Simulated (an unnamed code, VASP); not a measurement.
**Al3GaN4 in VASP and in the unnamed code**

```
CELL_PARAMETERS angstrom
4.04914 0.00000 0.00000
0.00000 4.04914 0.00000
0.00000 0.00000 4.75334
ATOMIC_POSITIONS crystal
Al 0.50000 0.50000 0.00000
Al 0.50000 0.00000 0.50000
Al 0.00000 0.50000 0.50000
Ga 0.00000 0.00000 0.00000
N 0.74446 0.74446 0.25554
N 0.74446 0.25554 0.74446
N 0.25554 0.74446 0.74446
N 0.25554 0.25554 0.25554
```

Change from the starting cell: strain -0.080 along x and y, +0.080 along z, atoms carried along.

Alike in both runs: task single point; functional r2SCAN; k mesh 6 × 6 × 6; occupations gaussian, width 0.05 eV; no spin polarisation.

|  | VASP | unnamed code |
| --- | --- | --- |
| version | VASP 6.6.1 | unnamed code |
| potentials or method | VASP PAW PBE potentials, release 64 (Al, Ga_d, N) | scalar-relativistic, plane waves, PAW |
| plane-wave cutoff (eV) | 520 | 500 |
| valence electrons in the cell | 42 | 42 |

|  | VASP | unnamed code | unnamed code less VASP |
| --- | --- | --- | --- |
| gap on the k mesh at the Fermi level (eV) | 3.40 | 3.41 | +0.011 |
| least direct gap on the mesh (eV) | 3.53 | 3.54 | +0.008 |
| pressure (GPa) | 20.0 | 19.9 | -0.12 |
| traceless stress, the component that is largest in VASP (GPa) | -23.55 | -23.54 | +0.005 |
| rms of the force components (eV/Å) | 0.075 | 0.068 | -0.0065 |

VASP's potentials were made for PBE, not for r2SCAN. Atom by atom the forces differ by 0.034 eV/Å (rms over components). With one functional, cell and mesh, what is left measures potentials, basis and numerics.

Cost of the runs:

- unnamed code: 11 s of wall time on 2 threads of an Arm Neoverse V1, started by `dft run input.yaml --threads 2 --pin off --max-ram 5120MiB --backend cpu --events-out ev --progress --plain --runs-dir out`.

Each run was timed once on a shared host, so it is rough. A time includes anything else that the run computed. The unnamed code was a development build. These times show the scale of the cost.
